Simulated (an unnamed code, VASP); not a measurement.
# Two plane-wave programs on GaN

```
Ga N
1.0
     0.00000    2.22646    2.22646
     2.22646    0.00000    2.22646
     2.22646    2.22646    0.00000
Ga N
1 1
Direct
  0.00000 0.00000 0.00000
  0.25000 0.25000 0.25000
```

Change from the starting cell: hydrostatic strain -1.0%.

Alike in both runs: task single point; functional HSE06; k mesh 6 × 6 × 6; no spin polarisation.

|  | VASP | unnamed code |
| --- | --- | --- |
| version | VASP 6.6.1 | unnamed code |
| potentials or method | VASP PAW PBE potentials, release 64 (Ga_d, N) | plane waves, PAW |
| plane-wave cutoff (eV) | 520 | 420 |
| occupations | gaussian, width 0.01 eV | fixed |
| valence electrons in the cell | 18 | 18 |

The unnamed code gave:

* gap on the k mesh at the Fermi level (eV): 3.23
* pressure (GPa): 6.3

Estimate VASP's values.

gap on the k mesh at the Fermi level (eV): 3.25; pressure (GPa): 6.2.

The unnamed code's warnings: stress exchange threshold loose, stress scf threshold loose.

Time and hardware:

|  | VASP | unnamed code |
| --- | --- | --- |
| wall time | not given | 19 s |
| run on | 1 core | 2 threads |
| processor | AMD EPYC 7R13 (Zen 3) | AMD EPYC 7R13 (Zen 3) |
| GPUs | none | 1 NVIDIA H100 GPU |
| launch command | `mpirun -np 1 vasp_std > vasp.out` | not recorded |

Each run was timed once on a shared host, so it is rough. A time includes anything else that the run computed. The unnamed code was a development build.
